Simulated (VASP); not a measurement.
**Cr: relaxation of shape and atoms at fixed volume with PBE**

Cr:

```xyz
2
Lattice="2.3490 0.0000 0.0000 -1.1745 2.0343 0.0000 0.0000 0.0000 4.1936" Properties=species:S:1:pos:R:3 pbc="T T T"
Cr    0.0000    1.3562    1.0484
Cr    1.1745    0.6781    3.1452
```

This isn't the form of Cr at room conditions, which is bcc.

```
Program                : VASP 6.6.1
Task                   : relaxation of shape and atoms at fixed volume
Functional             : PBE
Potentials or basis    : VASP PAW PBE potentials, release 64 (Cr_pv)
Cutoff                 : 600 eV
k mesh                 : 17 × 17 × 9
Occupations            : fermi-dirac, width 0.1 eV
Spin                   : no spin polarisation
Dipole correction      : no
Further INCAR settings : ALGO = Normal; EDIFF = 1e-06; IBRION = 2; EDIFFG = -0.005; NSW = 50; ISIF = 4
```

```
Energy gained by relaxing : 1.6 meV/atom
Ionic steps               : 3
Pressure after relaxing   : 57.9 GPa
Band gap on the k mesh    : zero (bands 12 and 13 overlap by 1.63 eV)
```

The path:
| step | energy change (eV) | largest force (eV/Å) | pressure (GPa) | volume (Å³) |
| --- | --- | --- | --- | --- |
| 1 | 0.0000 | 0.0000 | 58.25 | 20.04 |
| 2 | -0.0028 | 0.0000 | 57.79 | 20.04 |
| 3 | -0.0031 | 0.0000 | 57.88 | 20.04 |

Final structure:
```yaml
crystal:
  lattice:
    - [2.35934, 0.00000, 0.00000]
    - [-1.17967, 2.04325, 0.00000]
    - [0.00000, 0.00000, 4.15681]
  atoms:
    - { symbol: Cr, position: [0.33333, 0.66667, 0.25000] }
    - { symbol: Cr, position: [0.66667, 0.33333, 0.75000] }
```

Levels at points of the mesh, in eV from the Fermi level:
| k point | band 10 | band 11 | band 12 | band 13 | band 14 | band 15 |
| --- | --- | --- | --- | --- | --- | --- |
| (0.00, 0.00, 0.00) | -0.52 | -0.52 | -0.06 | -0.06 | 0.23 | 1.23 |

It took 110 s on 1 thread of Intel(R) Xeon(R) Platinum 8259CL CPU @ 2.50GHz (Skylake/Cascade Lake), with other jobs on the host, peak memory 0.18 GiB.

Caveat: the run has no spin polarisation. Spin polarisation is off, so any magnetic state and its effect on volume and gap are missing.
